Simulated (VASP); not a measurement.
# C18O (a cell with a defect) in VASP: relaxation of the atoms with PBE+D3(BJ)

Aim: the relaxation of the atoms of C18O (a cell with a defect) with PBE+D3(BJ).

Program: VASP 6.6.1. These are calculated values, not measurements. Logs are shortened: lines on timing, memory, paths and dates and some standing lists are left out, and cuts for length are marked.

## 1. The cell of the first run

The cell holds a defect, 19 atoms: a = 5.056 Å, b = 5.056 Å, c = 6.613 Å, α = 102.63°, β = 102.63°, γ = 93.98°.

## 2. Relaxation of the atoms, PBE+D3(BJ) (with an interstitial atom)

Input file INCAR:

```
SYSTEM = C18O
ALGO = Normal ; EDIFF = 1E-6
EDIFFG = -0.025 ; ENCUT = 520
GGA = PE ; IBRION = 2
ISIF = 2 ; ISMEAR = 0
IVDW = 12 ; LASPH = .TRUE.
LCHARG = .FALSE. ; LREAL = Auto
LWAVE = .FALSE. ; NELM = 80
NSW = 65 ; PREC = Accurate
SIGMA = 0.01
```

Input file KPOINTS:

```
Automatic mesh
0
Gamma
  3 3 2
  0 0 0.5
```

Input file POSCAR:

```
C18O
1.0
   -0.7330683218      3.6973851339     -3.3702827544
   -0.7330683218     -3.6973851339     -3.3702827544
   -5.6709571532      0.0000000000      3.4026574365
C O
18 1
Direct
    0.3888381359      0.7221714692      0.1111236645
    0.3888381359      0.3888381359      0.7777903311
    0.0555048025      0.0555048025      0.1111236645
    0.3888381359      0.0555048025      0.4444569978
    0.0555048025      0.7221714692      0.7777903311
    0.7221714692      0.3888381359      0.1111236645
    0.0555048025      0.3888381359      0.4444569978
    0.7221714692      0.0555048025      0.7777903311
    0.7221714692      0.7221714692      0.4444569978
    0.2778285308      0.6111618641      0.8888763355
    0.2778285308      0.2778285308      0.5555430022
    0.9444951975      0.9444951975      0.8888763355
    0.2778285308      0.9444951975      0.2222096689
    0.9444951975      0.6111618641      0.5555430022
    0.6111618641      0.2778285308      0.8888763355
    0.9444951975      0.2778285308      0.2222096689
    0.6111618641      0.9444951975      0.5555430022
    0.6111618641      0.6111618641      0.2222096689
    0.7291666667      0.6736111111      0.9652777778
```

Potentials or basis: VASP PAW PBE potentials, release 64 (C, O).

The run is started by

```sh
> cat potpaw_PBE.64/C/POTCAR potpaw_PBE.64/O/POTCAR > POTCAR
> mpirun -np 1 vasp_std > vasp.out
```

OUTCAR:

```text
SYSTEM = C18O
   EDIFF = 1E-6
   EDIFFG = -0.025
   ENCUT = 520
   GGA = PE
   IBRION = 2
   ISIF = 2
   ISMEAR = 0
   IVDW = 12
   LASPH = .TRUE.
   LREAL = Auto
   NELM = 80
   NSW = 65
   PREC = Accurate
 IVDW          = 12

 ion  position               nearest neighbor table
   1  0.389  0.722  0.111-  18 1.42  13 1.42  10 1.42
   2  0.389  0.389  0.778-  10 1.42  15 1.42  11 1.42
   3  0.056  0.056  0.111-  13 1.42  16 1.42  12 1.42
   4  0.389  0.056  0.444-  17 1.42  11 1.42  13 1.42
   5  0.056  0.722  0.778-  12 1.42  10 1.42  14 1.42
   6  0.722  0.389  0.111-  18 1.42  16 1.42  15 1.42  19 1.90
   7  0.056  0.389  0.444-  14 1.42  11 1.42  16 1.42
   8  0.722  0.056  0.778-  12 1.42  15 1.42  17 1.42
   9  0.722  0.722  0.444-  14 1.42  17 1.42  18 1.42
  10  0.278  0.611  0.889-   2 1.42   5 1.42   1 1.42
  11  0.278  0.278  0.556-   4 1.42   7 1.42   2 1.42
  12  0.944  0.944  0.889-   5 1.42   8 1.42   3 1.42  19 1.91
  13  0.278  0.944  0.222-   3 1.42   1 1.42   4 1.42
  14  0.944  0.611  0.556-   7 1.42   9 1.42   5 1.42
  15  0.611  0.278  0.889-   2 1.42   8 1.42   6 1.42  19 1.97
  16  0.944  0.278  0.222-   3 1.42   6 1.42   7 1.42
  17  0.611  0.944  0.556-   4 1.42   9 1.42   8 1.42
  18  0.611  0.611  0.222-   1 1.42   6 1.42   9 1.42  19 2.00
  19  0.729  0.674  0.965-   6 1.90  12 1.91  15 1.97  18 2.00

  LATTYP: Found a base centered monoclinic cell.
 ALAT       =     6.8981722243
 B/A-ratio  =     1.0719898007
 C/A-ratio  =     0.9587262009
 COS(beta)  =    -0.3204995344

  Lattice vectors:

 A1 = (  -0.7330683218,   3.6973851339,  -3.3702827544)
 A2 = (  -0.7330683218,  -3.6973851339,  -3.3702827544)
 A3 = (  -5.6709571532,   0.0000000000,   3.4026574365)

Analysis of symmetry for initial positions (statically):
=====================================================================
 Subroutine PRICEL returns:
 Original cell was already a primitive cell.

 Routine SETGRP: Setting up the symmetry group for a
 base centered monoclinic supercell.

 Subroutine GETGRP returns: Found  1 space group operations
 (whereof  1 operations were pure point group operations)
 out of a pool of  4 trial point group operations.

The static configuration has the point symmetry C_1 .

Analysis of symmetry for dynamics (positions and initial velocities):
=====================================================================
 Subroutine PRICEL returns:
 Original cell was already a primitive cell.

 Routine SETGRP: Setting up the symmetry group for a
 base centered monoclinic supercell.

 Subroutine GETGRP returns: Found  1 space group operations
 (whereof  1 operations were pure point group operations)
 out of a pool of  4 trial point group operations.

The dynamic configuration has the point symmetry C_1 .

 Subroutine INISYM returns: Found  1 space group operations
 (whereof  1 operations are pure point group operations),
 and found     1 'primitive' translations

----------------------------------------------------------------------------------------

                                     Primitive cell

  volume of cell :     159.7796

  direct lattice vectors                    reciprocal lattice vectors
    -0.733068322  3.697385134 -3.370282754    -0.078739302  0.135230705 -0.131228963
    -0.733068322 -3.697385134 -3.370282754    -0.078739302 -0.135230705 -0.131228963
    -5.670957153  0.000000000  3.402657437    -0.155980269  0.000000000  0.033927181

  length of vectors
     5.056367455  5.056367455  6.613458450     0.204226008  0.204226008  0.159627372

  position of ions in fractional coordinates (direct lattice)
     0.388838136  0.722171469  0.111123664
     0.388838136  0.388838136  0.777790331
     0.055504803  0.055504803  0.111123664
     0.388838136  0.055504803  0.444456998
     0.055504803  0.722171469  0.777790331
     0.722171469  0.388838136  0.111123664
[... 11 lines left out ...]
     0.611161864  0.611161864  0.222209669
     0.729166667  0.673611111  0.965277778

  ion indices of the primitive-cell ions
   primitive index   ion index
                 1           1
                 2           2
                 3           3
                 4           4
                 5           5
                 6           6
[... 11 lines left out ...]
                18          18
                19          19

----------------------------------------------------------------------------------------

 KPOINTS: Automatic mesh

Automatic generation of k-mesh.
 Grid dimensions read from file:
 generate k-points for:    3    3    2

 Generating k-lattice:

  Cartesian coordinates                     Fractional coordinates (reciprocal lattice)
    -0.026246434  0.045076902 -0.043742988     0.333333333 -0.000000000  0.000000000
    -0.026246434 -0.045076902 -0.043742988    -0.000000000  0.333333333  0.000000000
    -0.077990135  0.000000000  0.016963591    -0.000000000 -0.000000000  0.500000000

  Length of vectors
     0.068075336  0.068075336  0.079813686

  Shift w.r.t. Gamma in fractional coordinates (k-lattice)
     0.000000000  0.000000000  0.500000000

 Subroutine IBZKPT returns following result:
 ===========================================

 Found      9 irreducible k-points:

 Following reciprocal coordinates:
            Coordinates               Weight
  0.000000  0.000000  0.250000      2.000000
  0.333333  0.000000  0.250000      2.000000
 -0.000000 -0.333333 -0.250000      2.000000
 -0.333333 -0.000000  0.250000      2.000000
  0.000000  0.333333 -0.250000      2.000000
  0.333333  0.333333  0.250000      2.000000
 -0.333333  0.333333  0.250000      2.000000
 -0.333333  0.333333 -0.250000      2.000000
 -0.333333 -0.333333  0.250000      2.000000
   k-points           NKPTS =      9   k-points in BZ     NKDIM =      9   number of bands    NBANDS=     49
   number of dos      NEDOS =    301   number of ions     NIONS =     19
   total plane-waves  NPLWV =  80000
   dimension x,y,z NGX =    40 NGY =   40 NGZ =   50
   dimension x,y,z NGXF=    80 NGYF=   80 NGZF=  100
   ions per type =              18   1
   NGX,Y,Z   is equivalent  to a cutoff of  13.15, 13.15, 12.57 a.u.
   NGXF,Y,Z  is equivalent  to a cutoff of  26.30, 26.30, 25.14 a.u.
 SYSTEM =  C18O
   PREC   = accura    normal or accurate (medium, high low for compatibility)
   ISTART =      0    job   : 0-new  1-cont  2-samecut
   ICHARG =      2    charge: 1-file 2-atom 10-const
   ISPIN  =      1    spin polarized calculation?
   LNONCOLLINEAR =      F non collinear calculations
   LSORBIT =      F    spin-orbit coupling
   LASPH  =      T    aspherical Exc in radial PAW
   ENCUT  =  520.0 eV  38.22 Ry    6.18 a.u.   9.40  9.40 12.30*2*pi/ulx,y,z
   NELM   =     80;   NELMIN=  2; NELMDL= -5     # of ELM steps
   EDIFF  = 0.1E-05   stopping-criterion for ELM
   LREAL  =      T    real-space projection
   EDIFFG = -.3E-01   stopping-criterion for IOM
   NSW    =     65    number of steps for IOM
   IBRION =      2    ionic relax: 0-MD 1-quasi-New 2-CG
   NFREE  =      1    steps in history (QN), initial steepest desc. (CG)
   ISIF   =      2    stress and relaxation
   ISYM   =      2    0-nonsym 1-usesym 2-fastsym
   POTIM  = 0.5000    time-step for ionic-motion
   TEBEG  =    0.0;   TEEND  =   0.0 temperature during run
   PSTRESS=    0.0 pullay stress
   NELECT =      78.0000    total number of electrons
   NUPDOWN=      -1.0000    fix difference up-down
   EMIN   =  10.00;   EMAX   =-10.00  energy-range for DOS
   EFERMI =   0.00;   METHOD = LEGACY
   ISMEAR =     0;   SIGMA  =   0.01  broadening in eV -4-tet -1-fermi 0-gaus
   EFERMI_NEDOS =   21; number of points for ismear=-14 and -15
   IALGO  =     38    algorithm
   IMIX   =      4    mixing-type and parameters
     AMIX     =   0.40;   BMIX     =  1.00
     AMIX_MAG =   1.60;   BMIX_MAG =  1.00
  volume/ion in A,a.u.               =       8.41        56.75
  Fermi-wavevector in a.u.,A,eV,Ry     =   1.289039  2.435930 22.607719  1.661620
  Thomas-Fermi vector in A             =   2.420956
   LORBIT       =      0    0 simple, 1 ext, 2 COOP (PROOUT), +10 PAW based schemes
   GGA     = PE    functional components
   LHFCALC =     F    Hartree Fock is set to
   AEXX    =    0.0000 exact exchange contribution
   IVDW    =    12    specifies the selected vdW correction
   LEPSILON=     F    determine dielectric tensor
   LRPA    =     F    only Hartree local field effects (RPA)
 conjugate gradient relaxation of ions
 non-spin polarized calculation
 Gauss-broadening in eV      SIGMA  =   0.01
  energy-cutoff  :      520.00
  volume of cell :      159.78
 maximum number of plane-waves:      4320
 NGX is ok and might be reduce to    40

--------------------------------------- Ionic step        1  -------------------------------------------

 number of electron      78.0000001 magnetization

 Free energy of the ion-electron system (eV)
  ---------------------------------------------------
  ext. energy  EPLUGINS =         0.00000000
  ---------------------------------------------------
  free energy    TOTEN  =      -165.75436743 eV

  energy without entropy =     -165.75436743  energy(sigma->0) =     -165.75436743

------------------------ aborting loop because EDIFF is reached ----------------------------------------

 Edisp (eV)   -2.89091

 E8    (eV) :    -0.8148

  FORCE on cell =-STRESS in cart. coord.  units (eV):
  Direction    XX          YY          ZZ          XY          YZ          ZX
  --------------------------------------------------------------------------------------
  -------------------------------------------------------------------------------------
  Total       7.65184     5.80523    11.89009     0.08188    -2.46798     0.82319
  in kB      76.72819    58.21152   119.22693     0.82108   -24.74744     8.25449
  external pressure =       84.72 kB  Pullay stress =        0.00 kB
[... 148 lines left out ...]
  FREE ENERGIE OF THE ION-ELECTRON SYSTEM (eV)
  ---------------------------------------------------
  free  energy   TOTEN  =      -169.6581649646 eV

  energy  without entropy=     -169.6581636704  energy(sigma->0) =     -169.65816432

[... ionic steps 4 to 56 ...]

--------------------------------------- Ionic step       57  -------------------------------------------

 number of electron      77.9999996 magnetization

------------------------ aborting loop because EDIFF is reached ----------------------------------------

 Edisp (eV)   -2.92407

 E8    (eV) :    -0.8248
[... 103 lines left out ...]
  energy  without entropy=     -171.7215062913  energy(sigma->0) =     -171.72150629

--------------------------------------- Ionic step       59  -------------------------------------------

 number of electron      77.9999996 magnetization

 Free energy of the ion-electron system (eV)
  ---------------------------------------------------
  ext. energy  EPLUGINS =         0.00000000
  ---------------------------------------------------
  free energy    TOTEN  =      -168.79739866 eV

  energy without entropy =     -168.79739866  energy(sigma->0) =     -168.79739866

 E-fermi :   5.1196     XC(G=0): -10.5892

 val. band max:        4.9889242756   @ k =  -0.3333  -0.3333   0.2500
 cond. band min:       5.2876207961   @ k =  -0.3333  -0.3333   0.2500
 fundamental gap:      0.2986965206
 Fermi energy:         5.1196109611

 k-point     1 :       0.0000    0.0000    0.2500
  band No.  band energies     occupation
      1     -18.8036      2.00000
      2     -14.1759      2.00000
      3     -12.9153      2.00000
      4     -12.3563      2.00000
      5     -11.8948      2.00000
      6     -11.1243      2.00000
[... 507 lines left out ...]
  FREE ENERGIE OF THE ION-ELECTRON SYSTEM (eV)
  ---------------------------------------------------
  free  energy   TOTEN  =      -171.7216226672 eV

  energy  without entropy=     -171.7216226672  energy(sigma->0) =     -171.72162267

 reached required accuracy - stopping structural energy minimisation
```

Run time: 74 min. Hardware: 1 thread of Intel Xeon Platinum 8259CL at 2.50GHz (Skylake/Cascade Lake), shared host; peak memory 0.31 GiB.

What came out:

```
Free energy                  : -171.7216 eV
Energy gained by relaxing    : 161.9 meV/atom
Ionic steps                  : 59
Pressure after relaxing      : 6.6 GPa
Largest force after relaxing : 0.021 eV/Å
Band gap on the k mesh       : 0.30 eV
Dispersion energy per atom   : -0.154 eV
```

Forces in eV/Å, atoms in the order of the input:
```
C   -0.007 -0.006  0.003
C   -0.004 -0.007  0.002
C    0.005 -0.005 -0.012
C    0.002  0.003 -0.006
C   -0.005 -0.004 -0.014
C   -0.001 -0.002  0.006
C    0.009  0.000 -0.007
C    0.001 -0.001 -0.008
C   -0.008  0.013  0.008
C    0.013  0.003  0.012
C   -0.009  0.000  0.017
C   -0.005  0.009 -0.008
C   -0.008  0.002  0.011
C    0.010 -0.012 -0.013
C    0.008 -0.012 -0.011
C    0.007  0.014  0.007
C   -0.005 -0.004  0.014
C   -0.008 -0.001  0.003
O    0.005  0.011  0.000
```

The path:
```
step  energy change (eV)  largest force (eV/Å)  pressure (GPa)
   1              0.0000                6.4434            8.47
   3             -1.0129                3.6693            7.18
   5             -1.8919                1.2205            6.94
   7             -2.0453                1.1193            6.83
   9             -2.1141                0.8650            6.48
  11             -2.1823                0.6949            5.85
  13             -2.2148                0.4702            5.62
  15             -2.2307                0.3963            5.75
  17             -2.2485                0.4924            5.70
  19             -2.2756                0.7065            5.51
  21             -2.2928                1.4065            5.08
  23             -2.3250                1.9018            4.81
  25             -2.3817                3.0900            4.22
  27             -2.4289                2.9409            4.29
  29             -2.4918                2.8225            4.39
  31             -2.6631                2.3676            4.69
  33             -2.6364                3.0115            7.46
  35             -2.8987                1.0725            5.92
  37             -3.0016                0.8463            6.50
  39             -3.0400                0.3483            6.58
  41             -3.0603                0.1745            6.63
  43             -3.0652                0.1283            6.65
  45             -3.0683                0.1512            6.68
  47             -3.0709                0.1579            6.70
  49             -3.0734                0.0816            6.71
  51             -3.0745                0.0639            6.70
  53             -3.0755                0.0484            6.66
  55             -3.0759                0.0455            6.63
  57             -3.0762                0.0286            6.61
  59             -3.0763                0.0206            6.60
```

Final structure:
```
C O
1.0
    -0.73307    3.69739   -3.37028
    -0.73307   -3.69739   -3.37028
    -5.67096    0.00000    3.40266
C O
18 1
Direct
  0.36827 0.70038 0.11350
  0.38283 0.37976 0.77369
  0.03331 0.03049 0.11835
  0.39519 0.05819 0.43804
  0.06742 0.72113 0.76701
  0.70340 0.36538 0.11361
  0.06102 0.39206 0.43825
  0.72453 0.06481 0.76690
  0.72086 0.71798 0.43950
  0.26715 0.59866 0.88578
  0.28289 0.27988 0.55043
  0.92689 0.92400 0.87896
  0.27826 0.93327 0.22269
  0.95506 0.61701 0.54792
  0.60171 0.26407 0.88585
  0.93632 0.27556 0.22284
  0.62057 0.95264 0.54769
  0.58913 0.58624 0.22621
  0.81436 0.81210 0.02806
```

Levels at points of the mesh, in eV from the valence-band top:
```
           k point  band 36  band 37  band 38  band 39  band 40  band 41  band 42  band 43
(0.00, 0.00, 0.25)    -2.48    -2.19    -1.33    -1.02     0.80     1.62     2.86     4.02
```

Caveat: the k points lie up to 0.50 Å⁻¹ apart; the cell differs from its parent crystal (with an interstitial atom).
